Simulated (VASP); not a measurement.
# Te2Mo in VASP: single point with PBEsol+D3(BJ)

Aim: the single point of Te2Mo with PBEsol+D3(BJ).

Program: VASP 6.6.1. These are calculated values, not measurements. Logs are shortened: lines on timing, memory, paths and dates and some standing lists are left out, and cuts for length are marked.

**1. The cell of the first run**

The cell holds a slab with vacuum, 3 atoms: a = 3.481 Å, b = 3.481 Å, c = 23.220 Å, α = 90.00°, β = 90.00°, γ = 120.00°.

**2. Single point, PBEsol+D3(BJ)**

INCAR

```
SYSTEM = Te2Mo
ALGO = Normal
DIPOL = 0.5 0.5 0.406
EDIFF = 1E-6
ENCUT = 400
GGA = PS
GGA_COMPAT = .False.
IDIPOL = 3
ISIF = 2
ISMEAR = 0
IVDW = 12
LASPH = .True.
LCHARG = .False.
LDIPOL = .True.
LREAL = .False.
LWAVE = .False.
NBANDS = 20
NELM = 120
NELMDL = -8
PREC = Accurate
SIGMA = 0.04
```

KPOINTS

```
k-points
0
Gamma
  12 12 1
  0 0 0
```

POSCAR

```
Te2Mo
1.0
    3.4812776826      0.0000000000      0.0000000000
   -1.7406388413      3.0148749107      0.0000000000
    0.0000000000      0.0000000000     23.2200000000
Te Mo
2 1
Direct
    0.6666666667      0.3333333333      0.3287922819
    0.6666666667      0.3333333333      0.4840102217
    0.3333333333      0.6666666667      0.4061817060
```

Potentials or basis: VASP PAW PBE potentials, release 64 (Te, Mo_sv).

On the command line:

```
$ cat potpaw_PBE.64/Te/POTCAR potpaw_PBE.64/Mo_sv/POTCAR > POTCAR
$ mpirun -np 1 vasp_std > vasp.out
```

OUTCAR:

```text
SYSTEM = Te2Mo
   EDIFF = 1E-6
   ENCUT = 400
   GGA = PS
   ISIF = 2
   ISMEAR = 0
   IVDW = 12
   LASPH = .True.
   LREAL = .False.
   NELM = 120
   NELMDL = -8
   PREC = Accurate
 IVDW          = 12

 ion  position               nearest neighbor table
   1  0.667  0.333  0.329-   3 2.70   3 2.70   3 2.70   2 3.60
   2  0.667  0.333  0.484-   3 2.70   3 2.70   3 2.70   1 3.60
   3  0.333  0.667  0.406-   1 2.70   1 2.70   1 2.70   2 2.70   2 2.70   2 2.70

  LATTYP: Found a hexagonal cell.
 ALAT       =     3.4812776826
 C/A-ratio  =     6.6699649143

  Lattice vectors:

 A1 = (   3.4812776826,   0.0000000000,   0.0000000000)
 A2 = (  -1.7406388413,   3.0148749107,   0.0000000000)
 A3 = (   0.0000000000,   0.0000000000,  23.2200000000)

Analysis of symmetry for initial positions (statically):
=====================================================================
 Subroutine PRICEL returns:
 Original cell was already a primitive cell.

 Routine SETGRP: Setting up the symmetry group for a
 hexagonal supercell.

 Subroutine GETGRP returns: Found  6 space group operations
 (whereof  6 operations were pure point group operations)
 out of a pool of 24 trial point group operations.

The static configuration has the point symmetry C_3v.

Analysis of symmetry for dynamics (positions and initial velocities):
=====================================================================
 Subroutine PRICEL returns:
 Original cell was already a primitive cell.

 Routine SETGRP: Setting up the symmetry group for a
 hexagonal supercell.

 Subroutine GETGRP returns: Found  6 space group operations
 (whereof  6 operations were pure point group operations)
 out of a pool of 24 trial point group operations.

The dynamic configuration has the point symmetry C_3v.

 Subroutine INISYM returns: Found  6 space group operations
 (whereof  6 operations are pure point group operations),
 and found     1 'primitive' translations

----------------------------------------------------------------------------------------

                                     Primitive cell

  volume of cell :     243.7082

  direct lattice vectors                    reciprocal lattice vectors
     3.481277683  0.000000000  0.000000000     0.287250858  0.165844360  0.000000000
    -1.740638841  3.014874911  0.000000000     0.000000000  0.331688720  0.000000000
     0.000000000  0.000000000 23.220000000     0.000000000  0.000000000  0.043066322

  length of vectors
     3.481277683  3.481277683 23.220000000     0.331688720  0.331688720  0.043066322

  position of ions in fractional coordinates (direct lattice)
     0.666666667  0.333333333  0.328792282
     0.666666667  0.333333333  0.484010222
     0.333333333  0.666666667  0.406181706

  ion indices of the primitive-cell ions
   primitive index   ion index
                 1           1
                 2           2
                 3           3

----------------------------------------------------------------------------------------

 KPOINTS: k-points

Automatic generation of k-mesh.
 Grid dimensions read from file:
 generate k-points for:   12   12    1

 Generating k-lattice:

  Cartesian coordinates                     Fractional coordinates (reciprocal lattice)
     0.023937571  0.013820363  0.000000000     0.083333333 -0.000000000  0.000000000
     0.000000000  0.027640727  0.000000000     0.000000000  0.083333333  0.000000000
     0.000000000  0.000000000  0.043066322     0.000000000  0.000000000  1.000000000

  Length of vectors
     0.027640727  0.027640727  0.043066322

  Shift w.r.t. Gamma in fractional coordinates (k-lattice)
     0.000000000  0.000000000  0.000000000

 Subroutine IBZKPT returns following result:
 ===========================================

 Found     19 irreducible k-points:

 Following reciprocal coordinates:
            Coordinates               Weight
  0.000000  0.000000  0.000000      1.000000
  0.083333  0.000000  0.000000      6.000000
  0.166667  0.000000  0.000000      6.000000
  0.250000  0.000000  0.000000      6.000000
  0.333333 -0.000000  0.000000      6.000000
  0.416667  0.000000  0.000000      6.000000
[... 11 lines left out ...]
  0.333333  0.250000  0.000000     12.000000
  0.333333  0.333333  0.000000      2.000000
   k-points           NKPTS =     19   k-points in BZ     NKDIM =     19   number of bands    NBANDS=     20
   number of dos      NEDOS =    301   number of ions     NIONS =      3
   total plane-waves  NPLWV =  92160
   dimension x,y,z NGX =    24 NGY =   24 NGZ =  160
   dimension x,y,z NGXF=    48 NGYF=   48 NGZF=  320
   ions per type =               2   1
   NGX,Y,Z   is equivalent  to a cutoff of  11.46, 11.46, 11.46 a.u.
   NGXF,Y,Z  is equivalent  to a cutoff of  22.92, 22.92, 22.91 a.u.
 SYSTEM =  Te2Mo
   PREC   = accura    normal or accurate (medium, high low for compatibility)
   ISTART =      0    job   : 0-new  1-cont  2-samecut
   ICHARG =      2    charge: 1-file 2-atom 10-const
   ISPIN  =      1    spin polarized calculation?
   LNONCOLLINEAR =      F non collinear calculations
   LSORBIT =      F    spin-orbit coupling
   LASPH  =      T    aspherical Exc in radial PAW
   ENCUT  =  400.0 eV  29.40 Ry    5.42 a.u.   5.68  5.68 37.87*2*pi/ulx,y,z
   NELM   =    120;   NELMIN=  2; NELMDL= -8     # of ELM steps
   EDIFF  = 0.1E-05   stopping-criterion for ELM
   LREAL  =      F    real-space projection
   EDIFFG = 0.1E-04   stopping-criterion for IOM
   NSW    =      0    number of steps for IOM
   IBRION =     -1    ionic relax: 0-MD 1-quasi-New 2-CG
   NFREE  =      0    steps in history (QN), initial steepest desc. (CG)
   ISIF   =      2    stress and relaxation
   ISYM   =      2    0-nonsym 1-usesym 2-fastsym
   POTIM  = 0.5000    time-step for ionic-motion
   TEBEG  =    0.0;   TEEND  =   0.0 temperature during run
   PSTRESS=    0.0 pullay stress
   NELECT =      26.0000    total number of electrons
   NUPDOWN=      -1.0000    fix difference up-down
   EMIN   =  10.00;   EMAX   =-10.00  energy-range for DOS
   EFERMI =   0.00;   METHOD = LEGACY
   ISMEAR =     0;   SIGMA  =   0.04  broadening in eV -4-tet -1-fermi 0-gaus
   EFERMI_NEDOS =   21; number of points for ismear=-14 and -15
   IALGO  =     38    algorithm
   IMIX   =      4    mixing-type and parameters
     AMIX     =   0.40;   BMIX     =  1.00
     AMIX_MAG =   1.60;   BMIX_MAG =  1.00
  volume/ion in A,a.u.               =      81.24       548.21
  Fermi-wavevector in a.u.,A,eV,Ry     =   0.776442  1.467263  8.202446  0.602863
  Thomas-Fermi vector in A             =   1.878921
   LORBIT       =      0    0 simple, 1 ext, 2 COOP (PROOUT), +10 PAW based schemes
   GGA     = PS    functional components
   LHFCALC =     F    Hartree Fock is set to
   AEXX    =    0.0000 exact exchange contribution
   IVDW    =    12    specifies the selected vdW correction
   LEPSILON=     F    determine dielectric tensor
   LRPA    =     F    only Hartree local field effects (RPA)
 non-spin polarized calculation
 Gauss-broadening in eV      SIGMA  =   0.04
  energy-cutoff  :      400.00
  volume of cell :      243.71
 maximum number of plane-waves:      4451
 NGX is ok and might be reduce to    24
   NGX = 11   NGY = 11   NGZ = 75

 dipolmoment           0.000000      0.000000      0.000058 electrons x Angstroem

 number of electron      26.0000001 magnetization

 dipolmoment           0.000000      0.000000     -0.000839 electrons x Angstroem

 Free energy of the ion-electron system (eV)
  ---------------------------------------------------
  ext. energy  EPLUGINS =         0.00000000
  ---------------------------------------------------
  free energy    TOTEN  =       -19.61177253 eV

  energy without entropy =      -19.61177253  energy(sigma->0) =      -19.61177253

 E-fermi :  -0.6637     XC(G=0):  -3.6771

 val. band max:       -1.0058528540   @ k =   0.3333   0.3333   0.0000
 cond. band min:       0.2161003251   @ k =   0.3333   0.3333   0.0000
 fundamental gap:      1.2219531790
 Fermi energy:        -0.6637041985

 k-point     1 :       0.0000    0.0000    0.0000
  band No.  band energies     occupation
      1     -61.5169      2.00000
      2     -35.7423      2.00000
      3     -35.5796      2.00000
      4     -35.5796      2.00000
      5     -13.8262      2.00000
      6     -12.8457      2.00000
[... 12 lines left out ...]
     19       3.5863      0.00000
     20       4.1568      0.00000

 k-point     2 :       0.0833    0.0000    0.0000
  band No.  band energies     occupation
      1     -61.5161      2.00000
      2     -35.7402      2.00000
      3     -35.5897      2.00000
      4     -35.5820      2.00000
      5     -13.7239      2.00000
      6     -12.7746      2.00000
[... 12 lines left out ...]
     19       3.7074      0.00000
     20       4.2859      0.00000

 k-point     3 :       0.1667    0.0000    0.0000
  band No.  band energies     occupation
      1     -61.5140      2.00000
      2     -35.7340      2.00000
      3     -35.6171      2.00000
      4     -35.5883      2.00000
      5     -13.4259      2.00000
      6     -12.5679      2.00000
[... 12 lines left out ...]
     19       4.0573      0.00000
     20       4.6197      0.00000

 k-point     4 :       0.2500    0.0000    0.0000
  band No.  band energies     occupation
      1     -61.5111      2.00000
      2     -35.7257      2.00000
      3     -35.6542      2.00000
      4     -35.5970      2.00000
      5     -12.9630      2.00000
      6     -12.2490      2.00000
[... 12 lines left out ...]
     19       4.6040      0.00000
     20       5.1450      0.00000

 k-point     5 :       0.3333   -0.0000    0.0000
  band No.  band energies     occupation
      1     -61.5082      2.00000
      2     -35.7172      2.00000
      3     -35.6909      2.00000
      4     -35.6056      2.00000
      5     -12.4024      2.00000
      6     -11.8703      2.00000
[... 12 lines left out ...]
     19       4.9495      0.00000
     20       5.1033      0.00000

 k-point     6 :       0.4167    0.0000    0.0000
  band No.  band energies     occupation
      1     -61.5061      2.00000
      2     -35.7178      2.00000
      3     -35.7111      2.00000
      4     -35.6119      2.00000
      5     -11.8851      2.00000
      6     -11.5352      2.00000
[... 12 lines left out ...]
     19       4.9742      0.00000
     20       5.3852      0.00000

 k-point     7 :       0.5000    0.0000    0.0000
  band No.  band energies     occupation
      1     -61.5053      2.00000
      2     -35.7276      2.00000
      3     -35.7089      2.00000
      4     -35.6142      2.00000
      5     -11.6575      2.00000
      6     -11.3946      2.00000
[... 12 lines left out ...]
     19       4.9722      0.00000
     20       5.6905      0.00000
[... 162 lines left out ...]
 k-point    15 :       0.3333    0.1667    0.0000
  band No.  band energies     occupation
      1     -61.5053      2.00000
      2     -35.7091      2.00000
      3     -35.7088      2.00000
      4     -35.6329      2.00000
      5     -11.7132      2.00000
      6     -11.4094      2.00000
[... 12 lines left out ...]
     19       5.8905      0.00000
     20       5.9481      0.00000

 k-point    16 :       0.4167    0.1667    0.0000
  band No.  band energies     occupation
      1     -61.5046      2.00000
      2     -35.7157      2.00000
      3     -35.7069      2.00000
      4     -35.6370      2.00000
      5     -11.5121      2.00000
      6     -11.2817      2.00000
[... 12 lines left out ...]
     19       5.9452      0.00000
     20       6.1301      0.00000

 k-point    17 :       0.2500    0.2500    0.0000
  band No.  band energies     occupation
      1     -61.5053      2.00000
      2     -35.7088      2.00000
      3     -35.7003      2.00000
      4     -35.6417      2.00000
      5     -11.7310      2.00000
      6     -11.4143      2.00000
[... 12 lines left out ...]
     19       5.4609      0.00000
     20       5.9988      0.00000

 k-point    18 :       0.3333    0.2500    0.0000
  band No.  band energies     occupation
      1     -61.5043      2.00000
      2     -35.7058      2.00000
      3     -35.7024      2.00000
      4     -35.6563      2.00000
      5     -11.4281      2.00000
      6     -11.2139      2.00000
[... 12 lines left out ...]
     19       5.0256      0.00000
     20       6.1669      0.00000

 k-point    19 :       0.3333    0.3333    0.0000
  band No.  band energies     occupation
      1     -61.5039      2.00000
      2     -35.7046      2.00000
      3     -35.6920      2.00000
      4     -35.6728      2.00000
      5     -11.3193      2.00000
      6     -11.1375      2.00000
[... 12 lines left out ...]
     19       4.1859      0.00000
     20       6.3649      0.00000

------------------------ aborting loop because EDIFF is reached ----------------------------------------

 vacuum level on the upper side and lower side of the slab       (xc-potential included)        -0.013         0.001

 Edisp (eV)   -1.05883

 E8    (eV) :    -0.7490

  FORCE on cell =-STRESS in cart. coord.  units (eV):
  Direction    XX          YY          ZZ          XY          YZ          ZX
  --------------------------------------------------------------------------------------
  -------------------------------------------------------------------------------------
  Total      -0.83755    -0.83755    -0.03766     0.00000     0.00000     0.00000
  in kB      -5.50620    -5.50620    -0.24758     0.00000     0.00000     0.00000
  external pressure =       -3.75 kB  Pullay stress =        0.00 kB

 VOLUME and BASIS-vectors are now :
 -----------------------------------------------------------------------------
  energy-cutoff  :      400.00
  volume of cell :      243.71
      direct lattice vectors                 reciprocal lattice vectors
     3.481277683  0.000000000  0.000000000     0.287250858  0.165844360  0.000000000
    -1.740638841  3.014874911  0.000000000     0.000000000  0.331688720  0.000000000
     0.000000000  0.000000000 23.220000000     0.000000000  0.000000000  0.043066322

 POSITION                                       TOTAL-FORCE (eV/Angst)
 -----------------------------------------------------------------------------------
      1.74064      1.00496      7.63456         0.000000      0.000000     -0.078353
      1.74064      1.00496     11.23872         0.000000     -0.000000     -0.038463
     -0.00000      2.00992      9.43154        -0.000000     -0.000000      0.116816
 -----------------------------------------------------------------------------------
    total drift:                                0.000000     -0.000000     -0.000047

  FREE ENERGIE OF THE ION-ELECTRON SYSTEM (eV)
  ---------------------------------------------------
  free  energy   TOTEN  =       -20.6706054396 eV

  energy  without entropy=      -20.6706054396  energy(sigma->0) =      -20.67060544

 vacuum level on the upper side and lower side of the slab         3.918         3.933
```

Wall time 98 s (1 thread of Intel Xeon 8481C, shared host); peak memory 0.31 GiB.

What came out:

| Quantity | Value |
| --- | --- |
| Free energy | -20.6706 eV |
| Largest force | 0.117 eV/Å |
| Band gap on the k mesh | 1.22 eV |
| Dispersion energy per atom | -0.353 eV |

Forces in eV/Å, atoms in the order of the input:
```
Te   0.000  0.000 -0.078
Te   0.000  0.000 -0.038
Mo   0.000  0.000  0.117
```

Caveat: the PAW data sets were made with another functional, which shifts forces and pressure a little; spin-orbit coupling is left out, which moves the levels of the heavy elements.
